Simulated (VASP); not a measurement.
# Ti16Si32B (a cell with a defect) in VASP: notebook

Runs on Ti16Si32B (a cell with a defect). Level: PBE. Tasks: single point.

Program: VASP 6.6.1. These are calculated values, not measurements. Logs are shortened: lines on timing, memory, paths and dates and some standing lists are left out, and cuts for length are marked.

## 1. The cell of the first run

The cell holds a defect, 49 atoms: a = 9.568 Å, b = 9.568 Å, c = 9.814 Å, α = 104.25°, β = 104.25°, γ = 119.67°.

## 2. Single point, PBE

File INCAR:

```
SYSTEM = Ti16Si32B
  PREC = Accurate
  ENCUT = 520
  EDIFF = 1E-6
  ISMEAR = 1
  SIGMA = 0.1
  LREAL = Auto
  LASPH = .True.
  NELM = 60
  ALGO = Normal
  ISIF = 2
  LWAVE = .False.
  LCHARG = .False.
  GGA = PE
  NBANDS = 192
  LUSENCCL = .False.
```

File KPOINTS:

```
Automatic mesh
0
Gamma
  2 2 2
  0 0 0
```

File POSCAR:

```
Ti16Si32B
1.0
    4.8081252100      8.2721766700      0.0000000000
    4.8081252100     -8.2721766700      0.0000000000
   -4.8081252100      0.0000000000     -8.5559772500
Ti Si B
16 32 1
Direct
    0.2505836500      0.2495510400     -0.0061893300
    0.3766668900      0.1279352600      0.2493516300
    0.2513330600      0.2610002000      0.4972026600
    0.3764372100      0.1286221600      0.7502930300
    0.2533743700      0.7547890700      0.0006882700
    0.3675823600      0.6192220900      0.2563382600
    0.2484308200      0.7431701400      0.4971864100
    0.3857625200      0.6379114200      0.7688497200
    0.7457908400      0.2512346000     -0.0061556400
    0.8912569400      0.1441341000      0.2563129000
    0.7522922900      0.2538785700      0.5003899100
    0.8745689900      0.1267673800      0.7465393400
    0.7498296900      0.7529144000      0.0006531300
    0.8752259400      0.6284235200      0.2493553400
    0.7506678600      0.7535277700      0.5003094500
    0.8766643700      0.6288426900      0.7507420800
    0.4147404300      0.0890323100     -0.0015119100
    0.0850355000      0.4079335500     -0.0032070200
    0.0267686400      0.4677413600      0.2260527900
    0.2018016800      0.2653832700      0.2260526400
    0.4141442100      0.0920096500      0.5002321600
    0.0904574500      0.4264829300      0.5272185100
    0.0376970200      0.4620678200      0.7611372500
    0.2129876300      0.2982058200      0.7496379500
    0.4105780400      0.5876162100      0.0072608600
    0.0889564700      0.9153907100     -0.0011727800
    0.0379900300      0.9624682700      0.2504327600
    0.2150047900      0.7950215200      0.2504496800
    0.4393520500      0.6077307900      0.5271836300
    0.0886849500      0.9152125800      0.5002089000
    0.0390456000      0.9656097800      0.7483438000
    0.2168667800      0.7902604300      0.7510750700
    0.9142414100      0.0957150400     -0.0031823500
    0.5862381500      0.4163742700     -0.0014476800
    0.5398945900      0.4634995500      0.2498331800
    0.7124330300      0.2933468600      0.2498443500
    0.9172577200      0.0899275300      0.4989395200
    0.5859341700      0.4185445200      0.4977419900
    0.5368417600      0.4677962000      0.7510714800
    0.7118875700      0.2897062200      0.7483872800
    0.9123549800      0.5904471400     -0.0011736100
    0.5991772400      0.9266058800      0.0072692200
    0.5418116400      0.9667799100      0.2520675100
    0.7128411300      0.7923382700      0.2520596700
    0.9143818800      0.5861530200      0.4977027300
    0.5843392400      0.9160697300      0.4989301100
    0.5393109200      0.9583624300      0.7496622700
    0.7259780300      0.8060332500      0.7610600200
    0.1840264000      0.4362667500      0.3654843400
```

Potentials or basis: VASP PAW PBE potentials, release 64 (Ti_sv, Si, B).

Command:

```bash
> cat potpaw_PBE.64/Ti_sv/POTCAR potpaw_PBE.64/Si/POTCAR potpaw_PBE.64/B/POTCAR > POTCAR
> mpirun -np 1 vasp_std > vasp.out
```

OUTCAR:

```text
SYSTEM = Ti16Si32B
   PREC = Accurate
   ENCUT = 520
   EDIFF = 1E-6
   ISMEAR = 1
   LREAL = Auto
   LASPH = .True.
   NELM = 60
   ISIF = 2
   GGA = PE

 ion  position               nearest neighbor table
   1  0.251  0.250  0.994-  20 2.42  31 2.49  24 2.53  35 2.57  18 2.68  17 2.69  25 2.76  34 2.77
                            26 2.80  33 2.81
   2  0.377  0.128  0.249-  21 2.53  26 2.53  38 2.54  17 2.54  20 2.59  43 2.70  28 2.77  35 2.79
                            36 2.79  27 2.82
   3  0.251  0.261  0.497-  39 2.54  24 2.56  27 2.56  20 2.60  22 2.71  21 2.75  29 2.77  38 2.78
                            37 2.79  30 2.89
   4  0.376  0.129  0.750-  17 2.52  34 2.52  21 2.53  30 2.53  24 2.76  47 2.76  40 2.80  31 2.80
                            32 2.82  39 2.82
   5  0.253  0.755  0.001-  23 2.51  32 2.52  28 2.53  43 2.54  25 2.69  26 2.69  17 2.79  41 2.83
                            42 2.85  18 2.87
   6  0.368  0.619  0.256-  49 2.47  46 2.54  25 2.55  18 2.56  29 2.62  35 2.72  28 2.72  19 2.73
                            20 2.83  44 2.89  43 2.91
   7  0.248  0.743  0.497-  32 2.54  47 2.56  28 2.57  19 2.60  29 2.71  30 2.75  22 2.77  45 2.78
                            46 2.79  21 2.89
   8  0.386  0.638  0.769-  42 2.48  25 2.48  29 2.53  22 2.53  39 2.66  32 2.66  47 2.75  24 2.75
                            48 2.86  23 2.86
   9  0.746  0.251  0.994-  19 2.42  40 2.49  47 2.53  36 2.57  33 2.68  34 2.69  42 2.76  17 2.77
[... 11 lines left out ...]
  15  0.751  0.754  0.500-  44 2.52  31 2.52  35 2.54  48 2.58  29 2.71  46 2.72  45 2.74  38 2.77
                            37 2.80  30 2.81
  16  0.877  0.629  0.751-  41 2.52  26 2.52  38 2.56  45 2.56  23 2.71  48 2.71  40 2.81  31 2.81
                            39 2.83  32 2.83
  17  0.415  0.089  0.998-   4 2.52   2 2.54  32 2.57  36 2.58   1 2.69  26 2.71  34 2.72   9 2.77
                             5 2.79  42 2.87
  18  0.085  0.408  0.997-  19 2.45  23 2.48  12 2.50   6 2.56  33 2.60  25 2.67   1 2.68   9 2.81
                             5 2.87  41 2.94
  19  0.027  0.468  0.226-  49 1.97   9 2.42  18 2.45  14 2.59   7 2.60  28 2.63  36 2.73   6 2.73
                            10 2.83  41 2.98  22 3.03  20 3.12
  20  0.202  0.265  0.226-  49 1.97   1 2.42  33 2.45   2 2.59   3 2.60  27 2.64  35 2.73  10 2.73
                             6 2.83  26 2.99  29 3.03  19 3.12
  21  0.414  0.092  0.500-   2 2.53   4 2.53  40 2.57  28 2.57  30 2.71  38 2.73   3 2.75  11 2.81
                            46 2.86   7 2.89
  22  0.090  0.426  0.527-  49 2.00  23 2.45   8 2.53  10 2.62  37 2.69  11 2.71   3 2.71   7 2.77
                            45 2.79  29 2.90  24 3.02  32 3.03  19 3.03
  23  0.038  0.462  0.761-  22 2.45  18 2.48   5 2.51  11 2.58  40 2.66  16 2.71  12 2.73  32 2.78
                            24 2.81   8 2.86  41 3.13
  24  0.213  0.298  0.750-   1 2.53   3 2.56  37 2.57  25 2.58  39 2.69   8 2.75   4 2.76  31 2.76
                            12 2.80  23 2.81  22 3.02
  25  0.411  0.588  0.007-   8 2.48   6 2.55  44 2.57  24 2.58  18 2.67   5 2.69   1 2.76  42 2.83
                            13 2.85  34 2.87
  26  0.089  0.915  0.999-  16 2.52   2 2.53  31 2.59  27 2.61   5 2.69  41 2.71  17 2.71   1 2.80
                            13 2.83  33 2.94  20 2.99  48 3.13
  27  0.038  0.962  0.250-  13 2.53   3 2.56  30 2.57  26 2.61  20 2.64  44 2.71  10 2.72  14 2.77
                             2 2.82  28 2.85
  28  0.215  0.795  0.250-   5 2.53   7 2.57  21 2.57  41 2.61  19 2.63  43 2.71   6 2.72   2 2.77
                            14 2.82  27 2.85
  29  0.439  0.608  0.527-  49 2.00  48 2.45   8 2.53   6 2.62  46 2.69  15 2.71   7 2.71   3 2.77
                            38 2.79  22 2.90  47 3.02  39 3.03  20 3.03
  30  0.089  0.915  0.500-  14 2.53   4 2.53  31 2.57  27 2.57  21 2.71  45 2.73   7 2.75  15 2.81
                            37 2.86   3 2.89
  31  0.039  0.966  0.748-   1 2.49  15 2.52  30 2.57  26 2.59  48 2.66  12 2.69  24 2.76   4 2.80
[... 34 lines left out ...]
   PSTRESS=    0.0 pullay stress
   NELECT =     323.0000    total number of electrons
   NUPDOWN=      -1.0000    fix difference up-down
   EMIN   =  10.00;   EMAX   =-10.00  energy-range for DOS
   EFERMI =   0.00;   METHOD = LEGACY
   ISMEAR =     1;   SIGMA  =   0.10  broadening in eV -4-tet -1-fermi 0-gaus
   EFERMI_NEDOS =   21; number of points for ismear=-14 and -15
   IALGO  =     38    algorithm
   IMIX   =      4    mixing-type and parameters
     AMIX     =   0.40;   BMIX     =  1.00
     AMIX_MAG =   1.60;   BMIX_MAG =  1.00
  volume/ion in A,a.u.               =      13.89        93.73
  Fermi-wavevector in a.u.,A,eV,Ry     =   1.276960  2.413104 22.186023  1.630627
  Thomas-Fermi vector in A             =   2.409587
   LORBIT       =      0    0 simple, 1 ext, 2 COOP (PROOUT), +10 PAW based schemes
   GGA     = PE    functional components
   LHFCALC =     F    Hartree Fock is set to
   AEXX    =    0.0000 exact exchange contribution
   IVDW    =     0    specifies the selected vdW correction
   LEPSILON=     F    determine dielectric tensor
   LRPA    =     F    only Hartree local field effects (RPA)
 non-spin polarized calculation
 Methfessel and Paxton  Order N= 1 SIGMA  =   0.10
  energy-cutoff  :      520.00
  volume of cell :      680.61
 maximum number of plane-waves:     18342
 NGX is ok and might be reduce to    72

 number of electron     323.0000004 magnetization

 Free energy of the ion-electron system (eV)
  ---------------------------------------------------
  ext. energy  EPLUGINS =         0.00000000
  ---------------------------------------------------
  free energy    TOTEN  =      -330.99609321 eV

  energy without entropy =     -330.99787519  energy(sigma->0) =     -330.99668721

 E-fermi :  10.3762     XC(G=0): -11.7166

 val. band max:       10.3492238270   @ k =   0.5000   0.5000   0.0000
 cond. band min:      10.4123437177   @ k =   0.0000   0.5000   0.5000
 fundamental gap:      0.0631198907
 Fermi energy:        10.3761784148

 k-point     1 :       0.0000    0.0000    0.0000
  band No.  band energies     occupation
      1     -46.2693      2.00000
      2     -46.2692      2.00000
      3     -46.2327      2.00000
      4     -46.2321      2.00000
      5     -46.1464      2.00000
      6     -46.1233      2.00000
[... 1397 lines left out ...]
    172      11.2985     -0.00000
    173      11.3204     -0.00000
 [bands above 173 left out]

------------------------ aborting loop because EDIFF is reached ----------------------------------------

  FORCE on cell =-STRESS in cart. coord.  units (eV):
  Direction    XX          YY          ZZ          XY          YZ          ZX
  --------------------------------------------------------------------------------------
  -------------------------------------------------------------------------------------
  Total        3.9082443      3.5473643     12.9937637      0.1099986      0.0064600     -0.0237156
  in kB        9.2001965      8.3506675     30.5879492      0.2589420      0.0152072     -0.0558278
  external PRESSURE =      16.0462711 kB  Pullay stress =       0.0000000 kB

 VOLUME and BASIS-vectors are now :
 -----------------------------------------------------------------------------
  energy-cutoff  :      520.00
  volume of cell :      680.61
      direct lattice vectors                 reciprocal lattice vectors
     4.808125210  8.272176670  0.000000000     0.103990636  0.060443583 -0.058438678
     4.808125210 -8.272176670  0.000000000     0.103990636 -0.060443583 -0.058438678
    -4.808125210  0.000000000 -8.555977250     0.000000000  0.000000000 -0.116877356

 POSITION                                       TOTAL-FORCE (eV/Angst)
 -----------------------------------------------------------------------------------
     -2.37366      0.00854     -8.50302         0.209598     -0.031462     -0.151707
      1.22728      2.05755     -2.13345        -0.007083      0.083322     -0.021510
      0.07275     -0.07997     -4.25405        -0.061783     -0.039732      0.139591
     -1.17911      2.04997     -6.41949         0.000652     -0.001278      0.019515
      4.84407     -4.14779     -0.00589        -0.007617     -0.065098     -0.171337
      3.51217     -2.08161     -2.19322         0.249646      0.010233      0.110857
[... 41 lines left out ...]
      3.70683     -0.66223     -6.51161         0.019497     -0.252902      0.011706
      1.22515     -2.08658     -3.12708        -0.000335     -0.002201     -0.246952
 -----------------------------------------------------------------------------------
    total drift:                                0.002144     -0.043765     -0.012252

  FREE ENERGIE OF THE ION-ELECTRON SYSTEM (eV)
  ---------------------------------------------------
  free  energy   TOTEN  =      -330.9960932115 eV

  energy  without entropy=     -330.9978751922  energy(sigma->0) =     -330.99668721
```

It took 4.9 min on 1 × NVIDIA H100 80GB with 1 thread of AMD EPYC 7R13 (Zen 3), shared host; peak memory 2 GiB.

What came out:

| Item | Value |
| --- | --- |
| Free energy | -330.9961 eV |
| Pressure | 1.6 GPa |
| Largest force | 0.788 eV/Å |
| Band gap on the k mesh | zero (an odd number of electrons rules out a gap without spin polarisation) |

Forces in eV/Å, atoms in the order of the input:
```
Ti   0.210 -0.031 -0.152
Ti  -0.007  0.083 -0.022
Ti  -0.062 -0.040  0.140
Ti   0.001 -0.001  0.020
Ti  -0.008 -0.065 -0.171
Ti   0.250  0.010  0.111
Ti   0.059  0.041  0.138
Ti  -0.003  0.001  0.234
Ti  -0.221  0.016 -0.147
Ti  -0.234  0.000  0.106
Ti   0.149  0.003 -0.116
Ti  -0.004 -0.002  0.289
Ti   0.015  0.057 -0.174
Ti   0.010 -0.096 -0.019
Ti  -0.153 -0.003 -0.132
Ti   0.003 -0.005  0.267
Si  -0.025  0.528 -0.045
Si   0.232 -0.527 -0.059
Si   0.148 -0.052  0.081
Si  -0.148  0.063  0.085
Si  -0.028  0.502 -0.022
Si  -0.483 -0.618 -0.070
Si  -0.019  0.259  0.012
Si  -0.096 -0.316  0.042
Si   0.239  0.552 -0.132
Si   0.004 -0.498  0.002
Si  -0.054  0.514 -0.008
Si   0.053 -0.511 -0.009
Si   0.482  0.619 -0.070
Si   0.027 -0.498 -0.023
Si   0.029  0.631  0.067
Si  -0.044 -0.672  0.038
Si  -0.228  0.526 -0.052
Si   0.027 -0.526 -0.039
Si   0.040  0.417  0.132
Si  -0.040 -0.415  0.133
Si  -0.130  0.463 -0.060
Si  -0.052 -0.460 -0.169
Si   0.040  0.673  0.038
Si  -0.029 -0.627  0.066
Si  -0.006  0.501  0.001
Si  -0.238 -0.551 -0.133
Si  -0.019  0.552  0.122
Si   0.017 -0.550  0.125
Si   0.052  0.460 -0.172
Si   0.128 -0.464 -0.059
Si   0.098  0.313  0.044
Si   0.019 -0.253  0.012
B    0.000 -0.002 -0.247
```

Stress tensor (GPa, compression positive):
```
 0.92  0.03 -0.01
 0.03  0.84  0.00
-0.01  0.00  3.06
```

Levels at points of the mesh, in eV from the Fermi level:
| k point | band 157 | band 158 | band 159 | band 160 | band 161 | band 162 | band 163 | band 164 | band 165 | band 166 |
| --- | --- | --- | --- | --- | --- | --- | --- | --- | --- | --- |
| (0.00, 0.00, 0.00) | -0.37 | -0.27 | -0.21 | -0.09 | -0.06 | 0.08 | 0.63 | 0.69 | 0.71 | 0.75 |
| (0.50, 0.00, 0.00) | -0.72 | -0.56 | -0.53 | -0.48 | -0.27 | 0.14 | 0.23 | 0.26 | 0.37 | 0.39 |
| (0.00, 0.50, 0.50) | -0.67 | -0.59 | -0.51 | -0.46 | -0.27 | 0.04 | 0.22 | 0.27 | 0.31 | 0.42 |
| (0.00, 0.50, 0.00) | -0.67 | -0.59 | -0.51 | -0.46 | -0.27 | 0.04 | 0.22 | 0.27 | 0.31 | 0.42 |
| (0.50, 0.00, 0.50) | -0.72 | -0.56 | -0.53 | -0.48 | -0.27 | 0.14 | 0.23 | 0.26 | 0.37 | 0.39 |
| (0.50, 0.50, 0.00) | -0.85 | -0.84 | -0.36 | -0.33 | -0.25 | -0.21 | -0.03 | 0.58 | 0.62 | 0.67 |
| (0.00, 0.00, 0.50) | -0.76 | -0.75 | -0.38 | -0.28 | -0.26 | -0.18 | 0.10 | 0.42 | 0.42 | 0.46 |
| (0.50, 0.50, 0.50) | -0.54 | -0.47 | -0.33 | -0.32 | -0.23 | -0.20 | 0.21 | 0.24 | 0.32 | 0.33 |

Caveat: the k points lie up to 0.42 Å⁻¹ apart, too coarse for converged energies and pressures of a metal; an odd number of electrons without spin polarisation forces a metal; a magnetic or distorted state may lie lower.

## 3. Single point, PBE

File INCAR:

```
SYSTEM = Ti16Si32B
ALGO = Normal ; EDIFF = 1E-6
ENCUT = 520 ; GGA = PE
ISIF = 2 ; ISMEAR = 1
LASPH = .TRUE. ; LCHARG = .TRUE.
LELF = .TRUE. ; LREAL = Auto
LUSENCCL = .FALSE. ; LVHAR = .TRUE.
LWAVE = .FALSE. ; NBANDS = 192
NELM = 100 ; PREC = Accurate
SIGMA = 0.1
```

File KPOINTS:

```
k-points
0
G
  2 2 2
  0 0 0
```

File POSCAR:

```
Ti16Si32B
1.0
    4.8081252100      8.2721766700      0.0000000000
    4.8081252100     -8.2721766700      0.0000000000
   -4.8081252100      0.0000000000     -8.5559772500
Ti Si B
16 32 1
Direct
    0.2518855700      0.2559827200     -0.0008112200
    0.3771529900      0.1235677800      0.2523477300
    0.2517052800      0.2566039000      0.5001898300
    0.3778553900      0.1350629600      0.7557354000
    0.2426143100      0.7467659500     -0.0193035500
    0.3798838300      0.6415059200      0.2524598900
    0.2609399300      0.7654860500      0.4932535300
    0.3750635400      0.6298951700      0.7489620100
    0.7537809100      0.2578867900      0.0030149800
    0.8761964100      0.1308823100      0.2492320200
    0.7370877400      0.2404806400      0.4931980600
    0.8826795100      0.1334379600      0.7558035000
    0.7516390500      0.7557420200     -0.0012467100
    0.8776657400      0.6310816400      0.2492034400
    0.7531622400      0.7562122900      0.5001952300
    0.8786543300      0.6317383300      0.7488753300
    0.4153517600      0.0864268700     -0.0001063900
    0.0891558200      0.4262607000     -0.0000351700
    0.0441319000      0.4685370300      0.2507120400
    0.2143184800      0.2926584800      0.2493385400
    0.4265681700      0.1192144800      0.5234561400
    0.0866762000      0.4178586700      0.4975698000
    0.0292670300      0.4579976600      0.7423163700
    0.2137349500      0.2956645300      0.7510853700
    0.4113801300      0.5943325600     -0.0015167300
    0.0915734300      0.9168836900     -0.0015242300
    0.0424292600      0.9660810900      0.2517607100
    0.1890892300      0.7769465700      0.2223507700
    0.4135432100      0.5896673800      0.4992422900
    0.0885136500      0.9211179000      0.4997054400
    0.0421825800      0.9682047800      0.7510273100
    0.2175966800      0.7969330600      0.7421845500
    0.9163967900      0.0948789800      0.0011350400
    0.5893595300      0.4191062100      0.0011457800
    0.5395905900      0.4693816700      0.2492746400
    0.7111910700      0.2948549200      0.2506542900
    0.9160631000      0.0913491800      0.4997551300
    0.5903626300      0.4221443100      0.4990877400
    0.5394250500      0.4692032800      0.7507329100
    0.7141198300      0.2889311600      0.7527257700
    0.9024696100      0.5787043500     -0.0114929600
    0.5907579600      0.9225595400     -0.0115041400
    0.5378699800      0.9580870700      0.2223024200
    0.7139860600      0.7985295600      0.2518675400
    0.9154874700      0.5922666800      0.4974172600
    0.6017615400      0.9170115200      0.5235024800
    0.5433686600      0.9766931700      0.7527740100
    0.7161169300      0.7942138600      0.7507661400
    0.4443798000      0.9483274600      0.3840630800
```

Potentials or basis: VASP PAW PBE potentials, release 64 (Ti_sv, Si, B).

Command:

```bash
> cat potpaw_PBE.64/Ti_sv/POTCAR potpaw_PBE.64/Si/POTCAR potpaw_PBE.64/B/POTCAR > POTCAR
> mpirun -np 1 vasp_std > vasp.out
```

Run time: 5.9 min. Hardware: 1 × NVIDIA H100 80GB with 1 thread of AMD EPYC 7R13 (Zen 3), shared host; peak memory 2 GiB.

The run converged. Its results:

```yaml
Free_energy: -330.9963 eV
Pressure: 1.6 GPa
Largest_force: 0.795 eV/Å
Band_gap_on_the_k_mesh: zero (an odd number of electrons rules out a gap without spin polarisation)
```

Forces on the atoms (eV/Å):
```
Ti  -0.002 -0.003 -0.041
Ti   0.056  0.034 -0.139
Ti   0.013 -0.092  0.011
Ti  -0.214  0.025  0.157
Ti  -0.013  0.008 -0.216
Ti  -0.050 -0.032 -0.141
Ti  -0.260 -0.014 -0.105
Ti   0.003  0.055  0.161
Ti   0.005  0.004 -0.296
Ti  -0.157 -0.010  0.114
Ti   0.255  0.009 -0.102
Ti   0.214 -0.022  0.154
Ti   0.002  0.001 -0.285
Ti   0.164  0.000  0.115
Ti  -0.007  0.083  0.008
Ti  -0.002 -0.074  0.162
Si   0.101  0.320 -0.040
Si  -0.102 -0.320 -0.039
Si  -0.128  0.459  0.067
Si   0.024 -0.499  0.023
Si   0.147 -0.057 -0.083
Si   0.021 -0.553 -0.119
Si   0.235  0.549  0.136
Si   0.022 -0.525  0.049
Si   0.046  0.675 -0.041
Si  -0.042 -0.675 -0.037
Si   0.050  0.462  0.172
Si  -0.490 -0.620  0.071
Si  -0.053  0.511  0.015
Si  -0.040 -0.417 -0.129
Si  -0.025  0.524  0.047
Si  -0.233 -0.542  0.131
Si   0.033  0.632 -0.072
Si  -0.034 -0.627 -0.065
Si  -0.022  0.504  0.021
Si   0.127 -0.457  0.067
Si   0.036  0.417 -0.131
Si   0.055 -0.511  0.008
Si  -0.002  0.497  0.003
Si   0.230 -0.523  0.054
Si  -0.024  0.260 -0.008
Si   0.022 -0.263 -0.006
Si   0.491  0.621  0.072
Si  -0.053 -0.457  0.178
Si  -0.017  0.553 -0.124
Si  -0.152  0.056 -0.083
Si  -0.236  0.529  0.058
Si   0.005 -0.499  0.004
B    0.001  0.002  0.245
```

Stress tensor (GPa, compression positive):
```
0.92 0.02 0.00
0.02 0.83 0.00
0.00 0.00 3.07
```

Levels at points of the mesh, in eV from the Fermi level:
| k point | band 159 | band 160 | band 161 | band 162 | band 163 | band 164 |
| --- | --- | --- | --- | --- | --- | --- |
| (0.00, 0.00, 0.00) | -0.21 | -0.09 | -0.06 | 0.08 | 0.63 | 0.69 |
| (0.50, 0.00, 0.00) | -0.53 | -0.48 | -0.27 | 0.14 | 0.23 | 0.26 |
| (0.00, 0.50, 0.50) | -0.51 | -0.46 | -0.27 | 0.04 | 0.22 | 0.27 |
| (0.00, 0.50, 0.00) | -0.51 | -0.46 | -0.27 | 0.04 | 0.22 | 0.27 |
| (0.50, 0.00, 0.50) | -0.53 | -0.48 | -0.27 | 0.14 | 0.23 | 0.26 |
| (0.50, 0.50, 0.00) | -0.36 | -0.33 | -0.25 | -0.21 | -0.03 | 0.58 |
| (0.00, 0.00, 0.50) | -0.38 | -0.28 | -0.26 | -0.18 | 0.10 | 0.42 |
| (0.50, 0.50, 0.50) | -0.33 | -0.32 | -0.23 | -0.20 | 0.21 | 0.24 |

Caveat: the k points lie up to 0.42 Å⁻¹ apart, too coarse for converged energies and pressures of a metal; an odd number of electrons without spin polarisation forces a metal; a magnetic or distorted state may lie lower.

The gap in the log of VASP goes by the Fermi energy; the results here count the filled bands.